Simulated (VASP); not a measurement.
Set up this calculation in VASP 6.6.1, as the native input.

```
Task                   : single point
Functional             : PBE
Potentials or basis    : VASP PAW PBE potentials, release 64 (Ge_d)
Cutoff                 : 500 eV
k mesh                 : 6 × 6 × 6
Occupations            : fermi-dirac, width 0.02 eV
Spin                   : no spin polarisation
Dipole correction      : no
Further INCAR settings : ALGO = Normal; EDIFF = 1e-06; NBANDS = 21
```

The structure of Ge lies in POSCAR:

```
Ge
1.0
    0.0000000000      2.8217953354      2.8217953354
    2.8217953354      0.0000000000      2.8217953354
    2.8217953354      2.8217953354      0.0000000000
Ge
2
Direct
    0.0000000000      0.0000000000      0.0000000000
    0.2500000000      0.2500000000      0.2500000000
```

The input as run:

INCAR

```
PREC     = Accurate       # precision mode
ENCUT    = 500            # plane-wave cutoff, eV
EDIFF    = 1E-6           # SCF threshold, eV
ISMEAR   = -1             # smearing method
SIGMA    = 0.02           # smearing width, eV
LREAL    = F              # projectors in reciprocal space
LASPH    = T              # aspherical terms in the spheres
NELM     = 120            # most SCF steps
ALGO     = Normal         # electronic algorithm
ISIF     = 2              # what is computed and relaxed
LWAVE    = F              # write WAVECAR
LCHARG   = F              # write CHGCAR
GGA      = PE             # functional
NBANDS   = 21             # bands
GGA_COMPAT= F
```

KPOINTS

```
regular mesh
0
Gamma
  6 6 6
```

Potentials or basis: VASP PAW PBE potentials, release 64 (Ge_d).

Command:

```bash
$ cat potpaw_PBE.64/Ge_d/POTCAR > POTCAR
$ mpirun -np 1 vasp_std > vasp.out
```

Results of the run:

The pressure is 3.9 GPa and the band gap on the k mesh is 0.10 eV.

Caveat: the cell stands under pressure.

Run time: 13 s on 1 thread of Intel Xeon 8481C, with other jobs on the host, peak memory 0.16 GiB.
